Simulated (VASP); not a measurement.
# BeH2 (I4_1/amd) in VASP: settings compared, part 2 of 2

VASP 6.6.1.

## 4. Single point, PBE

This run uses another cell than the first one, of 5.81 Å³/atom.

INCAR

```
SYSTEM = BeH2
  ALGO = Normal
  EDIFF = 1E-6
  ENCUT = 600
  GGA = PE
  GGA_COMPAT = .False.
  ISIF = 2
  ISMEAR = 0
  LASPH = .True.
  LCHARG = .True.
  LELF = .True.
  LREAL = .False.
  LVHAR = .True.
  LWAVE = .False.
  NBANDS = 13
  NELM = 120
  PREC = Accurate
  SIGMA = 0.01
```

KPOINTS

```
k-points
0
Gamma
  10 10 10
  0 0 0
```

POSCAR

```
BeH2
1.0
   -1.6144706051      1.6144706051      3.3417124572
    1.6144706051     -1.6144706051      3.3417124572
    1.6144706051      1.6144706051     -3.3417124572
Be H
2 4
Direct
    0.7500000000      0.2500000000      0.5000000000
    0.0000000000      0.0000000000      0.0000000000
    0.5197519420      0.0197519420      0.5000000000
    0.7697519420      0.7697519420      0.0000000000
    0.2302480580      0.2302480580      0.0000000000
    0.9802480580      0.4802480580      0.5000000000
```

Potentials or basis: VASP PAW PBE potentials, release 64 (Be, H).

The run is started by

```console
$ cat potpaw_PBE.64/Be/POTCAR potpaw_PBE.64/H/POTCAR > POTCAR
$ mpirun -np 1 vasp_std > vasp.out
```

OUTCAR:

```text
SYSTEM = BeH2
   EDIFF = 1E-6
   ENCUT = 600
   GGA = PE
   ISIF = 2
   ISMEAR = 0
   LASPH = .True.
   LREAL = .False.
   NELM = 120
   PREC = Accurate

 ion  position               nearest neighbor table
   1  0.750  0.250  0.500-   3 1.54   6 1.54   5 1.62   4 1.62   4 1.62   5 1.62   2 2.32   2 2.32
                             2 2.32   2 2.32
   2  0.000  0.000  0.000-   4 1.54   5 1.54   3 1.62   6 1.62   3 1.62   6 1.62   1 2.32   1 2.32
                             1 2.32   1 2.32
   3  0.520  0.020  0.500-   1 1.54   2 1.62   2 1.62
   4  0.770  0.770  0.000-   2 1.54   1 1.62   1 1.62
   5  0.230  0.230  0.000-   2 1.54   1 1.62   1 1.62
   6  0.980  0.480  0.500-   1 1.54   2 1.62   2 1.62

  LATTYP: Found a body centered tetragonal cell.
 ALAT       =     3.2289412102
 C/A-ratio  =     2.0698502944

  Lattice vectors:

 A1 = (  -1.6144706051,   1.6144706051,   3.3417124572)
 A2 = (   1.6144706051,  -1.6144706051,   3.3417124572)
 A3 = (   1.6144706051,   1.6144706051,  -3.3417124572)

Analysis of symmetry for initial positions (statically):
=====================================================================
 Subroutine PRICEL returns:
 Original cell was already a primitive cell.

 Routine SETGRP: Setting up the symmetry group for a
 body centered tetragonal supercell.

 Subroutine GETGRP returns: Found 16 space group operations
 (whereof  8 operations were pure point group operations)
 out of a pool of 16 trial point group operations.

The static configuration has the point symmetry D_2d.
 The point group associated with its full space group is D_4h.

Analysis of symmetry for dynamics (positions and initial velocities):
=====================================================================
 Subroutine PRICEL returns:
 Original cell was already a primitive cell.

 Routine SETGRP: Setting up the symmetry group for a
 body centered tetragonal supercell.

 Subroutine GETGRP returns: Found 16 space group operations
 (whereof  8 operations were pure point group operations)
 out of a pool of 16 trial point group operations.

The dynamic configuration has the point symmetry D_2d.
 The point group associated with its full space group is D_4h.

 Subroutine INISYM returns: Found 16 space group operations
 (whereof  8 operations are pure point group operations),
 and found     1 'primitive' translations

----------------------------------------------------------------------------------------

                                     Primitive cell

  volume of cell :      34.8409

  direct lattice vectors                    reciprocal lattice vectors
    -1.614470605  1.614470605  3.341712457     0.000000000  0.309699042  0.149623885
     1.614470605 -1.614470605  3.341712457     0.309699042  0.000000000  0.149623885
     1.614470605  1.614470605 -3.341712457     0.309699042  0.309699042  0.000000000

  length of vectors
     4.047230265  4.047230265  4.047230265     0.343948839  0.343948839  0.437980586

  position of ions in fractional coordinates (direct lattice)
     0.750000000  0.250000000  0.500000000
     0.000000000  0.000000000  0.000000000
     0.519751942  0.019751942  0.500000000
     0.769751942  0.769751942  0.000000000
     0.230248058  0.230248058  0.000000000
     0.980248058  0.480248058  0.500000000

  ion indices of the primitive-cell ions
   primitive index   ion index
                 1           1
[... 60 lines left out ...]
   number of dos      NEDOS =    301   number of ions     NIONS =      6
   total plane-waves  NPLWV =  32768
   dimension x,y,z NGX =    32 NGY =   32 NGZ =   32
   dimension x,y,z NGXF=    64 NGYF=   64 NGZF=   64
   ions per type =               2   4
   NGX,Y,Z   is equivalent  to a cutoff of  13.14, 13.14, 13.14 a.u.
   NGXF,Y,Z  is equivalent  to a cutoff of  26.29, 26.29, 26.29 a.u.
 SYSTEM =  BeH2
   PREC   = accura    normal or accurate (medium, high low for compatibility)
   ISTART =      0    job   : 0-new  1-cont  2-samecut
   ICHARG =      2    charge: 1-file 2-atom 10-const
   ISPIN  =      1    spin polarized calculation?
   LNONCOLLINEAR =      F non collinear calculations
   LSORBIT =      F    spin-orbit coupling
   LASPH  =      T    aspherical Exc in radial PAW
   ENCUT  =  600.0 eV  44.10 Ry    6.64 a.u.   8.08  8.08  8.08*2*pi/ulx,y,z
   NELM   =    120;   NELMIN=  2; NELMDL= -5     # of ELM steps
   EDIFF  = 0.1E-05   stopping-criterion for ELM
   LREAL  =      F    real-space projection
   EDIFFG = 0.1E-04   stopping-criterion for IOM
   NSW    =      0    number of steps for IOM
   IBRION =     -1    ionic relax: 0-MD 1-quasi-New 2-CG
   NFREE  =      0    steps in history (QN), initial steepest desc. (CG)
   ISIF   =      2    stress and relaxation
   ISYM   =      2    0-nonsym 1-usesym 2-fastsym
   POTIM  = 0.5000    time-step for ionic-motion
   TEBEG  =    0.0;   TEEND  =   0.0 temperature during run
   PSTRESS=    0.0 pullay stress
   NELECT =       8.0000    total number of electrons
   NUPDOWN=      -1.0000    fix difference up-down
   EMIN   =  10.00;   EMAX   =-10.00  energy-range for DOS
   EFERMI =   0.00;   METHOD = LEGACY
   ISMEAR =     0;   SIGMA  =   0.01  broadening in eV -4-tet -1-fermi 0-gaus
   EFERMI_NEDOS =   21; number of points for ismear=-14 and -15
   IALGO  =     38    algorithm
   IMIX   =      4    mixing-type and parameters
     AMIX     =   0.40;   BMIX     =  1.00
     AMIX_MAG =   1.60;   BMIX_MAG =  1.00
  volume/ion in A,a.u.               =       5.81        39.19
  Fermi-wavevector in a.u.,A,eV,Ry     =   1.002478  1.894410 13.673352  1.004963
  Thomas-Fermi vector in A             =   2.134968
   LORBIT       =      0    0 simple, 1 ext, 2 COOP (PROOUT), +10 PAW based schemes
   GGA     = PE    functional components
   LHFCALC =     F    Hartree Fock is set to
   AEXX    =    0.0000 exact exchange contribution
   IVDW    =     0    specifies the selected vdW correction
   LEPSILON=     F    determine dielectric tensor
   LRPA    =     F    only Hartree local field effects (RPA)
 non-spin polarized calculation
 Gauss-broadening in eV      SIGMA  =   0.01
  energy-cutoff  :      600.00
  volume of cell :       34.84
 maximum number of plane-waves:      1185
   NGX = 17   NGY = 17   NGZ = 17

 number of electron       8.0000000 magnetization

 Free energy of the ion-electron system (eV)
  ---------------------------------------------------
  ext. energy  EPLUGINS =         0.00000000
  ---------------------------------------------------
  free energy    TOTEN  =       -20.63644873 eV

  energy without entropy =      -20.63644873  energy(sigma->0) =      -20.63644873

 E-fermi :   2.2270     XC(G=0):  -9.4428

 val. band max:        2.1155515474   @ k =  -0.3000  -0.3000   0.3000
 cond. band min:       4.2820265987   @ k =   0.5000   0.5000   0.5000
 fundamental gap:      2.1664750513
 Fermi energy:         2.2270183808

 k-point     1 :       0.0000    0.0000    0.0000
  band No.  band energies     occupation
      1      -8.7326      2.00000
      2      -0.6179      2.00000
      3       1.5319      2.00000
      4       1.8741      2.00000
      5       6.7336      0.00000
      6       6.7336      0.00000
      7       7.4279      0.00000
      8       7.8332      0.00000
      9       7.8332      0.00000
     10      13.2915      0.00000
     11      14.3502      0.00000
     12      20.4267      0.00000
     13      20.4267      0.00000
[... 354 lines left out ...]
  band No.  band energies     occupation
      1      -4.9216      2.00000
      2      -3.6492      2.00000
      3      -2.6733      2.00000
      4      -1.4606      2.00000
      5       6.2889      0.00000
      6       8.1307      0.00000
      7       8.9178      0.00000
      8       9.8984      0.00000
      9      13.0137      0.00000
     10      15.1724      0.00000
     11      15.6421      0.00000
     12      16.8692      0.00000
     13      19.1098      0.00000

 [... further k-points ...]
[... 5 lines left out ...]
  --------------------------------------------------------------------------------------
  -------------------------------------------------------------------------------------
  Total        0.0042447      0.0042447      0.0260647      0.0000000     -0.0000000      0.0000000
  in kB        0.1951949      0.1951949      1.1985982      0.0000000     -0.0000000      0.0000000
  external PRESSURE =       0.5296627 kB  Pullay stress =       0.0000000 kB

 VOLUME and BASIS-vectors are now :
 -----------------------------------------------------------------------------
  energy-cutoff  :      600.00
  volume of cell :       34.84
      direct lattice vectors                 reciprocal lattice vectors
    -1.614470605  1.614470605  3.341712457     0.000000000  0.309699042  0.149623885
     1.614470605 -1.614470605  3.341712457     0.309699042  0.000000000  0.149623885
     1.614470605  1.614470605 -3.341712457     0.309699042  0.309699042  0.000000000

 POSITION                                       TOTAL-FORCE (eV/Angst)
 -----------------------------------------------------------------------------------
      0.00000      1.61447      1.67086         0.000000      0.000000      0.000000
      0.00000      0.00000      0.00000         0.000000      0.000000      0.000000
      0.00000      1.61447      0.13201        -0.000000     -0.000000     -0.005805
      0.00000      0.00000      5.14458         0.000000      0.000000     -0.005805
      0.00000      0.00000      1.53885         0.000000      0.000000      0.005805
      0.00000      1.61447      3.20970        -0.000000     -0.000000      0.005805
 -----------------------------------------------------------------------------------
    total drift:                               -0.000000     -0.000000      0.000000

  FREE ENERGIE OF THE ION-ELECTRON SYSTEM (eV)
  ---------------------------------------------------
  free  energy   TOTEN  =       -20.6364487315 eV

  energy  without entropy=      -20.6364487315  energy(sigma->0) =      -20.63644873
```

Run time: 35 s. Hardware: 1 thread of Intel Xeon 8481C, shared host; peak memory 0.2 GiB.

Results:

- Free energy: -20.6364 eV
- Pressure: 0.1 GPa
- Largest force: 0.006 eV/Å
- Band gap on the k mesh: 2.17 eV (least direct gap 2.21 eV)

Forces on the atoms (eV/Å):
```
Be   0.000  0.000  0.000
Be   0.000  0.000  0.000
H    0.000  0.000 -0.006
H    0.000  0.000 -0.006
H    0.000  0.000  0.006
H    0.000  0.000  0.006
```

Stress tensor (GPa, compression positive):
```
0.02 0.00 0.00
0.00 0.02 0.00
0.00 0.00 0.12
```

A k mesh can miss the band edges.

## 5. Single point, PBE (6.16 Å³/atom)

This run uses another cell than the first one, of 6.16 Å³/atom.

INCAR

```
  PREC = Accurate
  ENCUT = 600
  EDIFF = 1E-6
  ISMEAR = 0
  SIGMA = 0.01
  LREAL = F
  LASPH = T
  NELM = 120
  ALGO = Normal
  ISIF = 2
  LWAVE = F
  LCHARG = F
  GGA = PE
  NBANDS = 13
  GGA_COMPAT = F
```

KPOINTS

```
regular mesh
0
Gamma
  10 10 10
```

POSCAR: that of step 4 with these lines changed.

```diff
@@ -2,5 +2,5 @@
 1.0
-   -1.6144706051      1.6144706051      3.3417124572
-    1.6144706051     -1.6144706051      3.3417124572
-    1.6144706051      1.6144706051     -3.3417124572
+   -1.6461349304      1.6461349304      3.4072528703
+    1.6461349304     -1.6461349304      3.4072528703
+    1.6461349304      1.6461349304     -3.4072528703
 Be H
```

The run is started by

```console
$ cat potpaw_PBE.64/Be/POTCAR potpaw_PBE.64/H/POTCAR > POTCAR
$ mpirun -np 1 vasp_std > vasp.out
```

Wall time 49 s (1 thread of Intel Xeon 8481C, shared host); peak memory 0.22 GiB.

It converged, with:

```
Free energy            : -20.6066 eV
Pressure               : -4.5 GPa
Largest force          : 0.111 eV/Å
Band gap on the k mesh : 2.19 eV (least direct gap 2.25 eV)
```

Forces on the atoms (eV/Å):
```
Be   0.000  0.000  0.000
Be   0.000  0.000  0.000
H    0.000  0.000  0.111
H    0.000  0.000  0.111
H    0.000  0.000 -0.111
H    0.000  0.000 -0.111
```

Stress tensor (GPa, compression positive):
```
-4.06  0.00  0.00
 0.00 -4.06  0.00
 0.00  0.00 -5.52
```

Levels at points of the mesh, in eV from the valence-band top:
```
           k point  band 2  band 3  band 4  band 5  band 6  band 7
(0.00, 0.00, 0.00)   -2.62   -0.58   -0.25    4.52    4.52    5.23
(0.50, 0.00, 0.00)   -6.77   -4.00   -0.95    4.15    6.05    7.93
(0.50, 0.50, 0.00)   -5.29   -4.76   -4.76    3.34    3.34    8.66
(0.50, 0.50, 0.50)   -7.95   -0.06   -0.06    2.19    2.19   10.83
```

Caveat: the cell stands under tension. A k mesh can miss the band edges.

## 6. Single point, r2SCAN (5.43 Å³/atom)

This run uses another cell than the first one, of 5.43 Å³/atom.

POSCAR

```
BeH2
1.0
   -1.5731080922      1.5731080922      3.2907540884
    1.5731080922     -1.5731080922      3.2907540884
    1.5731080922      1.5731080922     -3.2907540884
Be H
2 4
Direct
    0.7500000000      0.2500000000      0.5000000000
    0.0000000000      0.0000000000      0.0000000000
    0.5220990118      0.0220990118      0.5000000000
    0.7720990118      0.7720990118      0.0000000000
    0.2279009882      0.2279009882      0.0000000000
    0.9779009882      0.4779009882      0.5000000000
```

INCAR.step1

```
PREC = Accurate ; ENCUT = 660
ISMEAR = 0 ; SIGMA = 0.01
LREAL = F ; LASPH = T
NELM = 120 ; NBANDS = 13
GGA = PE ; ALGO = Normal
EDIFF = 1E-5 ; LWAVE = T
LCHARG = F ; GGA_COMPAT = F
```

INCAR.step2

```
PREC = Accurate ; ENCUT = 660
EDIFF = 1E-6 ; ISMEAR = 0
SIGMA = 0.01 ; LREAL = F
LASPH = T ; NELM = 120
ALGO = Normal ; ISIF = 2
LWAVE = F ; LCHARG = F
METAGGA = R2SCAN ; LMIXTAU = T
NBANDS = 13 ; ISTART = 1
GGA_COMPAT = F
```

KPOINTS

```
Automatic mesh
0
Gamma
  10 10 10
```

Potentials or basis: VASP PAW PBE potentials, release 64 (Be, H).

The run is started by

```console
$ cat potpaw_PBE.64/Be/POTCAR potpaw_PBE.64/H/POTCAR > POTCAR
$ cp INCAR.step1 INCAR
$ mpirun -np 1 vasp_std > vasp.out
$ cp INCAR.step2 INCAR
$ mpirun -np 1 vasp_std > vasp.out
```

It took 2.5 min on 1 thread of Intel Xeon 8481C, shared host; peak memory 0.24 GiB.

It converged, with:

```yaml
Free_energy: -22.1911 eV
Pressure: 6.5 GPa
Largest_force: 0.146 eV/Å
Band_gap_on_the_k_mesh: 2.71 eV (least direct gap 2.73 eV)
```

Forces on the atoms (eV/Å):
```
Be   0.000  0.000  0.000
Be   0.000  0.000  0.000
H    0.000  0.000 -0.146
H    0.000  0.000 -0.146
H    0.000  0.000  0.146
H    0.000  0.000  0.146
```

Stress tensor (GPa, compression positive):
```
5.76 0.00 0.00
0.00 5.76 0.00
0.00 0.00 7.93
```

Levels at points of the mesh, in eV from the valence-band top:
| k point | band 1 | band 2 | band 3 | band 4 | band 5 | band 6 | band 7 | band 8 | band 9 |
| --- | --- | --- | --- | --- | --- | --- | --- | --- | --- |
| (0.00, 0.00, 0.00) | -11.81 | -3.14 | -0.76 | -0.20 | 5.36 | 5.36 | 6.01 | 6.62 | 6.62 |
| (0.50, 0.00, 0.00) | -8.35 | -7.71 | -4.66 | -1.07 | 5.03 | 7.04 | 9.14 | 9.42 | 12.23 |
| (0.50, 0.50, 0.00) | -5.96 | -5.96 | -5.46 | -5.46 | 3.98 | 3.98 | 9.91 | 9.91 | 10.22 |
| (0.50, 0.50, 0.50) | -9.06 | -9.06 | -0.02 | -0.02 | 2.71 | 2.71 | 12.85 | 12.85 | 13.58 |

Caveat: the cell stands under pressure; the PAW data sets were made with another functional, which shifts forces and pressure a little. A k mesh can miss the band edges.

## 7. The runs side by side

```csv
level,cell,cutoff (eV),gap on the mesh (eV),pressure (GPa),largest force (eV/Å)
r2SCAN,"a = 4.055 Å, angles 133.3, 133.3, 68.1°, 6 atoms, atomic positions A",660,2.74,0.4,0.01
r2SCAN,"a = 4.014 Å, angles 133.3, 133.3, 68.1°, 6 atoms, atomic positions A",660,2.72,3.2,0.07
PBE,"a = 4.047 Å, angles 133.0, 133.0, 68.7°, 6 atoms, atomic positions B",600,2.17,0.1,0.01
PBE,"a = 4.127 Å, angles 133.0, 133.0, 68.7°, 6 atoms, atomic positions B",600,2.19,-4.5,0.11
r2SCAN,"a = 3.972 Å, angles 133.3, 133.3, 68.1°, 6 atoms, atomic positions A",660,2.71,6.5,0.15
```

Alike in all rows: task single point; potentials or basis VASP PAW PBE potentials, release 64 (Be, H); no spin polarisation; k mesh 10 × 10 × 10; smearing gaussian 0.01 eV.

Caveats: the PAW data sets were made with another functional, which shifts forces and pressure a little (at least some runs); the cell stands under pressure (at least some runs); the cell stands under tension (at least some runs).

Total energies depend on the potentials used, so only differences within one code and one set of settings carry meaning.
